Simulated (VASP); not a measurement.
# Cl (Cmce) in VASP: a series of runs

Cl is run at these levels: PBE+D3(BJ); tasks: single point.

Program: VASP 6.6.1. These are calculated values, not measurements. Logs are shortened: lines on timing, memory, paths and dates and some standing lists are left out, and cuts for length are marked.

## 1. The cell of the first run

Symmetry: Cmce, No. 64, orthorhombic system. Conventional cell: a = 6.567 Å, b = 4.187 Å, c = 7.849 Å, α = 90.00°, β = 90.00°, γ = 90.00°. Cl (site symmetry m) has 1 Cl at 2.03 Å within 2.7 Å.

## 2. Single point, PBE+D3(BJ) (uniaxial strain along c: -3.0 %, then relaxed in part)

Input file INCAR:

```
SYSTEM = Cl
ALGO = Normal
EDIFF = 1E-6
ENCUT = 520
GGA = PE
ISIF = 2
ISMEAR = 0
IVDW = 12
LASPH = .True.
LCHARG = .False.
LREAL = .False.
LWAVE = .False.
NBANDS = 38
NELM = 60
PREC = Accurate
SIGMA = 0.02
```

Input file KPOINTS:

```
k-points
0
Gamma
  4 8 4
  0 0 0
```

Input file POSCAR:

```
Cl
1.0
    6.5670638923      0.0000000000      0.0000000000
    0.0000000000      4.1870070811      0.0000000000
    0.0000000000      0.0000000000      7.8494294523
Cl
8
Direct
    0.5000000000      0.3691033668      0.1090815030
    0.5000000000      0.8691033668      0.3909184970
    0.5000000000      0.6308966332      0.8909184970
    0.5000000000      0.1308966332      0.6090815030
    0.0000000000      0.8691033668      0.1090815030
    0.0000000000      0.3691033668      0.3909184970
    0.0000000000      0.1308966332      0.8909184970
    0.0000000000      0.6308966332      0.6090815030
```

Potentials or basis: VASP PAW PBE potentials, release 64 (Cl).

On the command line:

```console
> cat potpaw_PBE.64/Cl/POTCAR > POTCAR
> mpirun -np 1 vasp_std > vasp.out
```

OUTCAR:

```text
SYSTEM = Cl
   EDIFF = 1E-6
   ENCUT = 520
   GGA = PE
   ISIF = 2
   ISMEAR = 0
   IVDW = 12
   LASPH = .True.
   LREAL = .False.
   NELM = 60
   PREC = Accurate
 IVDW          = 12

 ion  position               nearest neighbor table
   1  0.500  0.369  0.109-   3 2.03
   2  0.500  0.869  0.391-   4 2.03
   3  0.500  0.631  0.891-   1 2.03
   4  0.500  0.131  0.609-   2 2.03
   5  0.000  0.869  0.109-   7 2.03
   6  0.000  0.369  0.391-   8 2.03
   7  0.000  0.131  0.891-   5 2.03
   8  0.000  0.631  0.609-   6 2.03

  LATTYP: Found a simple orthorhombic cell.
 ALAT       =     4.1870070811
 B/A-ratio  =     1.5684386879
 C/A-ratio  =     1.8747112914

  Lattice vectors:

 A1 = (   0.0000000000,  -4.1870070811,   0.0000000000)
 A2 = (   6.5670638923,   0.0000000000,   0.0000000000)
 A3 = (   0.0000000000,   0.0000000000,   7.8494294523)

Analysis of symmetry for initial positions (statically):
=====================================================================
 Subroutine PRICEL returns following result:

  LATTYP: Found a base centered orthorhombic cell.
 ALAT       =     4.1870070811
 B/A-ratio  =     1.5684386879
 C/A-ratio  =     1.8747112914

  Lattice vectors:

 A1 = (  -3.2835319462,  -2.0935035405,   0.0000000000)
 A2 = (   3.2835319462,  -2.0935035406,   0.0000000000)
 A3 = (   0.0000000000,   0.0000000000,   7.8494294523)

   2 primitive cells build up your supercell.

 Routine SETGRP: Setting up the symmetry group for a
 simple orthorhombic supercell.

 Subroutine GETGRP returns: Found  8 space group operations
 (whereof  4 operations were pure point group operations)
 out of a pool of  8 trial point group operations.

The static configuration has the point symmetry C_2h.
 The point group associated with its full space group is D_2h.

Analysis of symmetry for dynamics (positions and initial velocities):
=====================================================================
 Subroutine PRICEL returns following result:

  LATTYP: Found a base centered orthorhombic cell.
 ALAT       =     4.1870070811
 B/A-ratio  =     1.5684386879
 C/A-ratio  =     1.8747112914

  Lattice vectors:

 A1 = (  -3.2835319462,  -2.0935035405,   0.0000000000)
 A2 = (   3.2835319462,  -2.0935035406,   0.0000000000)
 A3 = (   0.0000000000,   0.0000000000,   7.8494294523)

[... 117 lines left out ...]
   NSW    =      0    number of steps for IOM
   IBRION =     -1    ionic relax: 0-MD 1-quasi-New 2-CG
   NFREE  =      0    steps in history (QN), initial steepest desc. (CG)
   ISIF   =      2    stress and relaxation
   ISYM   =      2    0-nonsym 1-usesym 2-fastsym
   POTIM  = 0.5000    time-step for ionic-motion
   TEBEG  =    0.0;   TEEND  =   0.0 temperature during run
   PSTRESS=    0.0 pullay stress
   NELECT =      56.0000    total number of electrons
   NUPDOWN=      -1.0000    fix difference up-down
   EMIN   =  10.00;   EMAX   =-10.00  energy-range for DOS
   EFERMI =   0.00;   METHOD = LEGACY
   ISMEAR =     0;   SIGMA  =   0.02  broadening in eV -4-tet -1-fermi 0-gaus
   EFERMI_NEDOS =   21; number of points for ismear=-14 and -15
   IALGO  =     38    algorithm
   IMIX   =      4    mixing-type and parameters
     AMIX     =   0.40;   BMIX     =  1.00
     AMIX_MAG =   1.60;   BMIX_MAG =  1.00
  volume/ion in A,a.u.               =      26.98       182.06
  Fermi-wavevector in a.u.,A,eV,Ry     =   1.044159  1.973174 14.833987  1.090267
  Thomas-Fermi vector in A             =   2.178899
   LORBIT       =      0    0 simple, 1 ext, 2 COOP (PROOUT), +10 PAW based schemes
   GGA     = PE    functional components
   LHFCALC =     F    Hartree Fock is set to
   AEXX    =    0.0000 exact exchange contribution
   IVDW    =    12    specifies the selected vdW correction
   LEPSILON=     F    determine dielectric tensor
   LRPA    =     F    only Hartree local field effects (RPA)
 non-spin polarized calculation
 Gauss-broadening in eV      SIGMA  =   0.02
  energy-cutoff  :      520.00
  volume of cell :      215.83
 maximum number of plane-waves:      5855
 NGX is ok and might be reduce to    50

 number of electron      55.9999991 magnetization

 Free energy of the ion-electron system (eV)
  ---------------------------------------------------
  ext. energy  EPLUGINS =         0.00000000
  ---------------------------------------------------
  free energy    TOTEN  =       -14.59235191 eV

  energy without entropy =      -14.59235191  energy(sigma->0) =      -14.59235191

 E-fermi :   0.0592     XC(G=0):  -8.0648

 val. band max:       -0.0566363017   @ k =   0.0000   0.0000   0.0000
 cond. band min:       2.3819318290   @ k =   0.0000   0.1250   0.0000
 fundamental gap:      2.4385681308
 Fermi energy:         0.0592120556

 k-point     1 :       0.0000    0.0000    0.0000
  band No.  band energies     occupation
      1     -16.7183      2.00000
      2     -16.5107      2.00000
      3     -16.3231      2.00000
      4     -16.1805      2.00000
      5     -13.0325      2.00000
      6     -12.8406      2.00000
[... 973 lines left out ...]
     37       9.4837      0.00000
     38       9.4849      0.00000

 [... further k-points ...]

------------------------ aborting loop because EDIFF is reached ----------------------------------------

 Edisp (eV)   -1.31360

 E8    (eV) :    -0.4412

  FORCE on cell =-STRESS in cart. coord.  units (eV):
  Direction    XX          YY          ZZ          XY          YZ          ZX
  --------------------------------------------------------------------------------------
  -------------------------------------------------------------------------------------
  Total      -0.09328    -0.40199    -0.45698     0.00000    -0.00000     0.00000
  in kB      -0.69244    -2.98409    -3.39233     0.00000    -0.00000     0.00000
  external pressure =       -2.36 kB  Pullay stress =        0.00 kB

 VOLUME and BASIS-vectors are now :
 -----------------------------------------------------------------------------
  energy-cutoff  :      520.00
  volume of cell :      215.83
      direct lattice vectors                 reciprocal lattice vectors
     6.567063892  0.000000000  0.000000000     0.152275053  0.000000000  0.000000000
     0.000000000  4.187007081  0.000000000     0.000000000  0.238834084  0.000000000
     0.000000000  0.000000000  7.849429452     0.000000000  0.000000000  0.127397794

 POSITION                                       TOTAL-FORCE (eV/Angst)
 -----------------------------------------------------------------------------------
      3.28353      1.54544      0.85623        -0.000000      0.089169     -0.147028
      3.28353      3.63894      3.06849         0.000000      0.089169      0.147028
      3.28353      2.64157      6.99320        -0.000000     -0.089169      0.147028
      3.28353      0.54807      4.78094        -0.000000     -0.089169     -0.147028
      0.00000      3.63894      0.85623        -0.000000      0.089169     -0.147028
      0.00000      1.54544      3.06849         0.000000      0.089169      0.147028
      0.00000      0.54807      6.99320        -0.000000     -0.089169      0.147028
      0.00000      2.64157      4.78094        -0.000000     -0.089169     -0.147028
 -----------------------------------------------------------------------------------
    total drift:                                0.000000     -0.000000      0.000000

  FREE ENERGIE OF THE ION-ELECTRON SYSTEM (eV)
  ---------------------------------------------------
  free  energy   TOTEN  =       -15.9059498378 eV

  energy  without entropy=      -15.9059498378  energy(sigma->0) =      -15.90594984
```

stdout:

```text
POSCAR found type information on POSCAR Cl
 POSCAR found :  1 types and       8 ions
 scaLAPACK will be used
 LDA part: xc-table for (Slater+PW92), standard interpolation
 POSCAR, INCAR and KPOINTS ok, starting setup
 FFT: planning ... GRIDC
 FFT: planning ... GRID_SOFT
 FFT: planning ... GRID
 WAVECAR not read
 entering main loop
```

Wall time 6.8 min (1 thread of Intel Xeon 6975P-C (Granite Rapids), shared host); peak memory 0.44 GiB.

Results:

| Item | Value |
| --- | --- |
| Free energy | -15.9059 eV |
| Pressure | -0.2 GPa |
| Largest force | 0.172 eV/Å |
| Band gap on the k mesh | 2.44 eV |
| Dispersion energy per atom | -0.164 eV |

Forces in eV/Å, atoms in the order of the input:
```
Cl   0.000  0.089 -0.147
Cl   0.000  0.089  0.147
Cl   0.000 -0.089  0.147
Cl   0.000 -0.089 -0.147
Cl   0.000  0.089 -0.147
Cl   0.000  0.089  0.147
Cl   0.000 -0.089  0.147
Cl   0.000 -0.089 -0.147
```

Stress tensor (GPa, compression positive):
```
-0.07  0.00  0.00
 0.00 -0.30  0.00
 0.00  0.00 -0.34
```

Caveat: the cell differs from its parent crystal (uniaxial strain along c: -3.0 %, then relaxed in part).

## 3. Single point, PBE+D3(BJ) (uniaxial strain along c: -1.5 %, then relaxed in part)

Input file INCAR:

```
PREC = Accurate
ENCUT = 520
EDIFF = 1E-6
ISMEAR = 0
SIGMA = 0.02
LREAL = False
LASPH = True
NELM = 100
ALGO = Normal
ISIF = 2
LWAVE = False
LCHARG = False
GGA = PE
IVDW = 12
NBANDS = 38
```

Input file KPOINTS:

```
regular mesh
0
Gamma
  4 8 4
```

Input file POSCAR:

```
Cl
1.0
    6.5809427420      0.0000000000      0.0000000000
    0.0000000000      4.1240653391      0.0000000000
    0.0000000000      0.0000000000      7.9708123820
Cl
8
Direct
    0.5000000000      0.3722970767      0.1091078254
    0.5000000000      0.8722970767      0.3908921746
    0.5000000000      0.6277029233      0.8908921746
    0.5000000000      0.1277029233      0.6091078254
    0.0000000000      0.8722970767      0.1091078254
    0.0000000000      0.3722970767      0.3908921746
    0.0000000000      0.1277029233      0.8908921746
    0.0000000000      0.6277029233      0.6091078254
```

Potentials or basis: VASP PAW PBE potentials, release 64 (Cl).

On the command line:

```console
> cat potpaw_PBE.64/Cl/POTCAR > POTCAR
> mpirun -np 1 vasp_std > vasp.out
```

OUTCAR:

```text
PREC = Accurate
   ENCUT = 520
   EDIFF = 1E-6
   ISMEAR = 0
   LREAL = False
   LASPH = True
   NELM = 100
   ISIF = 2
   GGA = PE
   IVDW = 12
 IVDW          = 12

 ion  position               nearest neighbor table
   1  0.500  0.372  0.109-   3 2.03
   2  0.500  0.872  0.391-   4 2.03
   3  0.500  0.628  0.891-   1 2.03
   4  0.500  0.128  0.609-   2 2.03
   5  0.000  0.872  0.109-   7 2.03
   6  0.000  0.372  0.391-   8 2.03
   7  0.000  0.128  0.891-   5 2.03
   8  0.000  0.628  0.609-   6 2.03

  LATTYP: Found a simple orthorhombic cell.
 ALAT       =     4.1240653391
 B/A-ratio  =     1.5957416289
 C/A-ratio  =     1.9327560857

  Lattice vectors:

 A1 = (   0.0000000000,  -4.1240653391,   0.0000000000)
 A2 = (   6.5809427420,   0.0000000000,   0.0000000000)
 A3 = (   0.0000000000,   0.0000000000,   7.9708123820)

Analysis of symmetry for initial positions (statically):
=====================================================================
 Subroutine PRICEL returns following result:

  LATTYP: Found a base centered orthorhombic cell.
 ALAT       =     4.1240653391
 B/A-ratio  =     1.5957416289
 C/A-ratio  =     1.9327560857

  Lattice vectors:

 A1 = (  -3.2904713710,  -2.0620326696,   0.0000000000)
 A2 = (   3.2904713710,  -2.0620326696,   0.0000000000)
 A3 = (   0.0000000000,   0.0000000000,   7.9708123820)

   2 primitive cells build up your supercell.

 Routine SETGRP: Setting up the symmetry group for a
 simple orthorhombic supercell.

 Subroutine GETGRP returns: Found  8 space group operations
 (whereof  4 operations were pure point group operations)
 out of a pool of  8 trial point group operations.

[... 149 lines left out ...]
   IALGO  =     38    algorithm
   IMIX   =      4    mixing-type and parameters
     AMIX     =   0.40;   BMIX     =  1.00
     AMIX_MAG =   1.60;   BMIX_MAG =  1.00
  volume/ion in A,a.u.               =      27.04       182.48
  Fermi-wavevector in a.u.,A,eV,Ry     =   1.043355  1.971655 14.811161  1.088590
  Thomas-Fermi vector in A             =   2.178061
   LORBIT       =      0    0 simple, 1 ext, 2 COOP (PROOUT), +10 PAW based schemes
   GGA     = PE    functional components
   LHFCALC =     F    Hartree Fock is set to
   AEXX    =    0.0000 exact exchange contribution
   IVDW    =    12    specifies the selected vdW correction
   LEPSILON=     F    determine dielectric tensor
   LRPA    =     F    only Hartree local field effects (RPA)
 non-spin polarized calculation
 Gauss-broadening in eV      SIGMA  =   0.02
  energy-cutoff  :      520.00
  volume of cell :      216.33
 maximum number of plane-waves:      5865
 NGX is ok and might be reduce to    50

 number of electron      55.9999982 magnetization

 Free energy of the ion-electron system (eV)
  ---------------------------------------------------
  ext. energy  EPLUGINS =         0.00000000
  ---------------------------------------------------
  free energy    TOTEN  =       -14.60204682 eV

  energy without entropy =      -14.60204682  energy(sigma->0) =      -14.60204682

 E-fermi :   0.0397     XC(G=0):  -8.0547

 val. band max:       -0.0607659994   @ k =   0.0000   0.0000   0.0000
 cond. band min:       2.2890940988   @ k =   0.0000   0.0000   0.0000
 fundamental gap:      2.3498600982
 Fermi energy:         0.0396690708

 k-point     1 :       0.0000    0.0000    0.0000
  band No.  band energies     occupation
      1     -16.7305      2.00000
      2     -16.5249      2.00000
      3     -16.3486      2.00000
      4     -16.2031      2.00000
      5     -13.0608      2.00000
      6     -12.8643      2.00000
[... 973 lines left out ...]
     37       9.4860      0.00000
     38       9.4862      0.00000

 [... further k-points ...]

------------------------ aborting loop because EDIFF is reached ----------------------------------------

 Edisp (eV)   -1.30998

 E8    (eV) :    -0.4399

  FORCE on cell =-STRESS in cart. coord.  units (eV):
  Direction    XX          YY          ZZ          XY          YZ          ZX
  --------------------------------------------------------------------------------------
  -------------------------------------------------------------------------------------
  Total      -0.09333    -0.37685    -0.72704     0.00000    -0.00000     0.00000
  in kB      -0.69121    -2.79101    -5.38455     0.00000    -0.00000     0.00000
  external pressure =       -2.96 kB  Pullay stress =        0.00 kB

 VOLUME and BASIS-vectors are now :
 -----------------------------------------------------------------------------
  energy-cutoff  :      520.00
  volume of cell :      216.33
      direct lattice vectors                 reciprocal lattice vectors
     6.580942742  0.000000000  0.000000000     0.151953913  0.000000000  0.000000000
     0.000000000  4.124065339  0.000000000     0.000000000  0.242479184  0.000000000
     0.000000000  0.000000000  7.970812382     0.000000000  0.000000000  0.125457727

 POSITION                                       TOTAL-FORCE (eV/Angst)
 -----------------------------------------------------------------------------------
      3.29047      1.53538      0.86968         0.000000      0.086731     -0.152462
      3.29047      3.59741      3.11573        -0.000000      0.086731      0.152462
      3.29047      2.58869      7.10113         0.000000     -0.086731      0.152462
      3.29047      0.52666      4.85508         0.000000     -0.086731     -0.152462
      0.00000      3.59741      0.86968         0.000000      0.086731     -0.152462
      0.00000      1.53538      3.11573         0.000000      0.086731      0.152462
      0.00000      0.52666      7.10113         0.000000     -0.086731      0.152462
      0.00000      2.58869      4.85508         0.000000     -0.086731     -0.152462
 -----------------------------------------------------------------------------------
    total drift:                                0.000000     -0.000000      0.000000

  FREE ENERGIE OF THE ION-ELECTRON SYSTEM (eV)
  ---------------------------------------------------
  free  energy   TOTEN  =       -15.9120224694 eV

  energy  without entropy=      -15.9120224694  energy(sigma->0) =      -15.91202247
```

OSZICAR:

```text
N       E                     dE             d eps       ncg     rms          rms(c)
DAV:   1     0.404969046244E+03    0.40497E+03   -0.24724E+04  3420   0.127E+03
DAV:   2     0.175608038366E+02   -0.38741E+03   -0.37929E+03  4760   0.237E+02
DAV:   3    -0.150306937639E+02   -0.32591E+02   -0.32423E+02  4282   0.789E+01
DAV:   4    -0.154872243545E+02   -0.45653E+00   -0.45607E+00  3998   0.113E+01
DAV:   5    -0.154976291999E+02   -0.10405E-01   -0.10404E-01  4210   0.172E+00    0.223E+01
DAV:   6    -0.148289251828E+02    0.66870E+00   -0.47270E-01  3948   0.316E+00    0.146E+01
DAV:   7    -0.146264261778E+02    0.20250E+00   -0.10388E+00  3940   0.455E+00    0.117E+00
DAV:   8    -0.146015223394E+02    0.24904E-01   -0.13734E-01  3864   0.181E+00    0.569E-01
DAV:   9    -0.146018438978E+02   -0.32156E-03   -0.43154E-03  4118   0.310E-01    0.125E-01
DAV:  10    -0.146020293028E+02   -0.18541E-03   -0.27919E-04  4344   0.823E-02    0.686E-02
DAV:  11    -0.146020441665E+02   -0.14864E-04   -0.70652E-05  3944   0.381E-02    0.199E-02
DAV:  12    -0.146020455112E+02   -0.13447E-05   -0.83117E-06  4218   0.143E-02    0.106E-02
DAV:  13    -0.146020466412E+02   -0.11299E-05   -0.18121E-06  2670   0.724E-03    0.573E-03
DAV:  14    -0.146020468158E+02   -0.17465E-06   -0.11702E-06  2376   0.465E-03
   1 F= -.15912022E+02 E0= -.15912022E+02  d E =-.995813E-15
```

Wall time 7.1 min (1 thread of Intel Xeon 6975P-C (Granite Rapids), shared host); peak memory 0.43 GiB.

Results:

```yaml
Free_energy: -15.9120 eV
Pressure: -0.3 GPa
Largest_force: 0.175 eV/Å
Band_gap_on_the_k_mesh: 2.35 eV
Dispersion_energy_per_atom: -0.164 eV
```

Forces on the atoms (eV/Å):
```
Cl   0.000  0.087 -0.152
Cl   0.000  0.087  0.152
Cl   0.000 -0.087  0.152
Cl   0.000 -0.087 -0.152
Cl   0.000  0.087 -0.152
Cl   0.000  0.087  0.152
Cl   0.000 -0.087  0.152
Cl   0.000 -0.087 -0.152
```

Levels at points of the mesh, in eV from the valence-band top:
```tsv
k point	band 26	band 27	band 28	band 29	band 30	band 31
(0.00, 0.00, 0.00)	-0.19	-0.06	0.00	2.35	2.40	2.88
(0.50, 0.00, 0.00)	-0.36	-0.03	-0.03	2.40	2.40	2.98
(0.00, 0.50, 0.00)	-0.57	-0.17	-0.17	2.96	2.96	3.02
(0.50, 0.50, 0.00)	-0.32	-0.32	-0.32	3.00	3.00	3.00
(0.00, 0.00, 0.50)	-0.67	-0.09	-0.09	2.56	2.56	2.61
(0.50, 0.00, 0.50)	-0.32	-0.32	-0.32	2.61	2.61	2.61
(0.00, 0.50, 0.50)	-0.10	-0.10	-0.10	2.71	2.71	2.71
(0.50, 0.50, 0.50)	-0.03	-0.03	-0.03	2.71	2.71	2.71
```

Caveat: the cell differs from its parent crystal (uniaxial strain along c: -1.5 %, then relaxed in part). A k mesh can miss the band edges.
